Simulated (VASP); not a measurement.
# HfO2 (P-3m1) in VASP: single point with HSE06

Aim: the single point of HfO2 with HSE06.

All numbers are computed with VASP 6.6.1; they aren't measurements. Logs are shortened: lines on timing, memory, paths and dates and some standing lists are left out, and cuts for length are marked.

## (1) The cell of the first run

It takes space group P-3m1 (No. 164, trigonal). The conventional cell has a = 3.252 Å, b = 3.252 Å, c = 5.602 Å, α = 90.00°, β = 90.00°, γ = 120.00°. Within 2.8 Å of Hf (site symmetry -3m) lie 6 O at 2.11 Å. O (site symmetry 3m) has 3 Hf at 2.11 Å and 3 O at 2.70 Å within 2.8 Å.

## (2) Single point, HSE06

POSCAR

```
HfO2
1.0
    3.2522111955      0.0000000000      0.0000000000
   -1.6261055978      2.8164975138      0.0000000000
    0.0000000000      0.0000000000      5.6017024625
Hf O
1 2
Direct
    0.0000000000      0.0000000000      0.0000000000
    0.3333333333      0.6666666667      0.1731211689
    0.6666666667      0.3333333333      0.8268788311
```

INCAR.step1

```
  ALGO = Normal
  EDIFF = 1E-5
  ENCUT = 520
  GGA = PE
  ISIF = 2
  ISMEAR = 0
  LASPH = T
  LCHARG = F
  LREAL = F
  LWAVE = T
  NBANDS = 18
  NELM = 60
  PREC = Accurate
  SIGMA = 0.05
```

INCAR.step2

```
  ALGO = Normal
  EDIFF = 1E-7
  ENCUT = 520
  GGA = PE
  HFSCREEN = 0.2079
  ISIF = 2
  ISMEAR = 0
  ISTART = 1
  LASPH = T
  LCHARG = F
  LHFCALC = T
  LREAL = F
  LWAVE = F
  NBANDS = 18
  NELM = 60
  PREC = Accurate
  PRECFOCK = Normal
  SIGMA = 0.05
```

KPOINTS

```
k-points
0
Gamma
  6 6 4
```

Potentials or basis: VASP PAW PBE potentials, release 64 (Hf_pv, O).

The run is started by

```console
> cat potpaw_PBE.64/Hf_pv/POTCAR potpaw_PBE.64/O/POTCAR > POTCAR
> cp INCAR.step1 INCAR
> mpirun -np 1 vasp_std > vasp.out
> cp INCAR.step2 INCAR
> mpirun -np 1 vasp_std > vasp.out
```

OUTCAR:

```text
EDIFF = 1E-7
   ENCUT = 520
   GGA = PE
   HFSCREEN = 0.2079
   ISIF = 2
   ISMEAR = 0
   ISTART = 1
   LASPH = T
   LHFCALC = T
   LREAL = F
   NELM = 60
   PREC = Accurate
   PRECFOCK = Normal

 ion  position               nearest neighbor table
   1  0.000  0.000  0.000-   2 2.11   3 2.11   3 2.11   2 2.11   3 2.11   2 2.11
   2  0.333  0.667  0.173-   1 2.11   1 2.11   1 2.11
   3  0.667  0.333  0.827-   1 2.11   1 2.11   1 2.11

  LATTYP: Found a hexagonal cell.
 ALAT       =     3.2522111955
 C/A-ratio  =     1.7224288725

  Lattice vectors:

 A1 = (   3.2522111955,   0.0000000000,   0.0000000000)
 A2 = (  -1.6261055978,   2.8164975138,   0.0000000000)
 A3 = (   0.0000000000,   0.0000000000,   5.6017024625)

Analysis of symmetry for initial positions (statically):
=====================================================================
 Subroutine PRICEL returns:
 Original cell was already a primitive cell.

 Routine SETGRP: Setting up the symmetry group for a
 hexagonal supercell.

 Subroutine GETGRP returns: Found 12 space group operations
 (whereof 12 operations were pure point group operations)
 out of a pool of 24 trial point group operations.

The static configuration has the point symmetry D_3d.

Analysis of symmetry for dynamics (positions and initial velocities):
=====================================================================
 Subroutine PRICEL returns:
 Original cell was already a primitive cell.

 Routine SETGRP: Setting up the symmetry group for a
 hexagonal supercell.

 Subroutine GETGRP returns: Found 12 space group operations
 (whereof 12 operations were pure point group operations)
 out of a pool of 24 trial point group operations.

The dynamic configuration has the point symmetry D_3d.

 Subroutine INISYM returns: Found 12 space group operations
 (whereof 12 operations are pure point group operations),
 and found     1 'primitive' translations

----------------------------------------------------------------------------------------

                                     Primitive cell

  volume of cell :      51.3107

[... 91 lines left out ...]
   EDIFFG = 0.1E-05   stopping-criterion for IOM
   NSW    =      0    number of steps for IOM
   IBRION =     -1    ionic relax: 0-MD 1-quasi-New 2-CG
   NFREE  =      0    steps in history (QN), initial steepest desc. (CG)
   ISIF   =      2    stress and relaxation
   ISYM   =      3    0-nonsym 1-usesym 2-fastsym
   POTIM  = 0.5000    time-step for ionic-motion
   TEBEG  =    0.0;   TEEND  =   0.0 temperature during run
   PSTRESS=    0.0 pullay stress
   NELECT =      22.0000    total number of electrons
   NUPDOWN=      -1.0000    fix difference up-down
   EMIN   =  10.00;   EMAX   =-10.00  energy-range for DOS
   EFERMI =   0.00;   METHOD = LEGACY
   ISMEAR =     0;   SIGMA  =   0.05  broadening in eV -4-tet -1-fermi 0-gaus
   EFERMI_NEDOS =   21; number of points for ismear=-14 and -15
   IALGO  =     38    algorithm
   IMIX   =      1    mixing-type and parameters
     AMIX     =   0.40;   BMIX     =  1.00
     AMIX_MAG =   1.60;   BMIX_MAG =  1.00
  volume/ion in A,a.u.               =      17.10       115.42
  Fermi-wavevector in a.u.,A,eV,Ry     =   1.234468  2.332805 20.734056  1.523910
  Thomas-Fermi vector in A             =   2.369156
   LORBIT       =      0    0 simple, 1 ext, 2 COOP (PROOUT), +10 PAW based schemes
   GGA     = PE    functional components
   LHFCALC =     T    Hartree Fock is set to
   PRECFOCK=normal    Normal, Fast or Accurate (Low or Medium for compatibility)
   ENCUT4O =  -1.0   cutoff for four orbital integrals eV
   NKREDX  =     1    reduce k-point grid by
   NKREDY  =     1    reduce k-point grid by
   NKREDZ  =     1    reduce k-point grid by
   AEXX    =    0.2500 exact exchange contribution
   HFSCREEN=    0.2079 screening length (either q_TF or 0.3 A-1)
   HFSCREENC=   0.2079 screening length for correlation (either q_TF or 0.3 A-1)
   ENCUTFOCK=  -1.0 apply spherical cutoff to Coloumb kernel
   IVDW    =     0    specifies the selected vdW correction
   LEPSILON=     F    determine dielectric tensor
   LRPA    =     F    only Hartree local field effects (RPA)
 non-spin polarized calculation
 Gauss-broadening in eV      SIGMA  =   0.05
  energy-cutoff  :      520.00
  volume of cell :       51.31
 maximum number of plane-waves:      1404
  NGX = 20; NGY = 20; NGZ = 32

 number of electron      22.0000012 magnetization

 Free energy of the ion-electron system (eV)
  ---------------------------------------------------
  ext. energy  EPLUGINS =         0.00000000
  ---------------------------------------------------
  free energy    TOTEN  =       -35.71093055 eV

  energy without entropy =      -35.71093055  energy(sigma->0) =      -35.71093055

 E-fermi :  -1.5592     XC(G=0):  -7.2917

 val. band max:       -1.8283713294   @ k =   0.1667   0.1667   0.0000
 cond. band min:       4.5304342452   @ k =   0.5000   0.0000   0.0000
 fundamental gap:      6.3588055746
 Fermi energy:        -1.5591846555

 k-point     1 :       0.0000    0.0000    0.0000
  band No.  band energies     occupation
      1     -32.4946      2.00000
      2     -31.9998      2.00000
      3     -31.9998      2.00000
      4     -20.5241      2.00000
      5     -18.5373      2.00000
      6      -5.6937      2.00000
[... 481 lines left out ...]
      5     -19.0957      2.00000
      6      -4.9877      2.00000
[... 10 lines left out ...]
     17      10.9078      0.00000
     18      12.7126      0.00000

------------------------ aborting loop because EDIFF is reached ----------------------------------------

  FORCE on cell =-STRESS in cart. coord.  units (eV):
  Direction    XX          YY          ZZ          XY          YZ          ZX
  --------------------------------------------------------------------------------------
  -------------------------------------------------------------------------------------
  Total       -2.2732011     -2.2732011     -1.3625209      0.0000000      0.0000000      0.0000000
  in kB      -70.9807008    -70.9807008    -42.5447121      0.0000000      0.0000000      0.0000000
  external PRESSURE =     -61.5020379 kB  Pullay stress =       0.0000000 kB

 VOLUME and BASIS-vectors are now :
 -----------------------------------------------------------------------------
  energy-cutoff  :      520.00
  volume of cell :       51.31
      direct lattice vectors                 reciprocal lattice vectors
     3.252211196  0.000000000  0.000000000     0.307483106  0.177525454  0.000000000
    -1.626105598  2.816497514  0.000000000     0.000000000  0.355050908  0.000000000
     0.000000000  0.000000000  5.601702462     0.000000000  0.000000000  0.178517157

 POSITION                                       TOTAL-FORCE (eV/Angst)
 -----------------------------------------------------------------------------------
      0.00000      0.00000      0.00000        -0.000000      0.000000      0.000000
     -0.00000      1.87767      0.96977         0.000000      0.000000     -0.684586
      1.62611      0.93883      4.63193         0.000000      0.000000      0.684586
 -----------------------------------------------------------------------------------
    total drift:                                0.000000     -0.000000      0.000000

  FREE ENERGIE OF THE ION-ELECTRON SYSTEM (eV)
  ---------------------------------------------------
  free  energy   TOTEN  =       -35.7109305518 eV

  energy  without entropy=      -35.7109305518  energy(sigma->0) =      -35.71093055
```

OUTCAR.step1:

```text
EDIFF = 1E-5
   ENCUT = 520
   GGA = PE
   ISIF = 2
[... 728 lines left out ...]
      0.00000      0.00000      0.00000         0.000000      0.000000      0.000000
     -0.00000      1.87767      0.96977         0.000000      0.000000     -0.198784
      1.62611      0.93883      4.63193        -0.000000      0.000000      0.198784
 -----------------------------------------------------------------------------------
    total drift:                                0.000000     -0.000000      0.000000

  FREE ENERGIE OF THE ION-ELECTRON SYSTEM (eV)
  ---------------------------------------------------
  free  energy   TOTEN  =       -29.8367480894 eV

  energy  without entropy=      -29.8367480894  energy(sigma->0) =      -29.83674809
```

It took 2 h on 1 thread of Oxide Virtual Turin-like, shared host; peak memory 0.27 GiB.

What came out:

```yaml
Free_energy: -35.7109 eV
Pressure: -6.2 GPa
Largest_force: 0.685 eV/Å
Band_gap_on_the_k_mesh: 6.36 eV (least direct gap 6.65 eV)
```

Forces in eV/Å, atoms in the order of the input:
```
Hf   0.000  0.000  0.000
O    0.000  0.000 -0.685
O    0.000  0.000  0.685
```

Caveat: the cell stands under tension; the PAW data sets were made with another functional, which shifts forces and pressure a little; spin-orbit coupling is left out, which moves the levels of the heavy elements. A k mesh can miss the band edges.
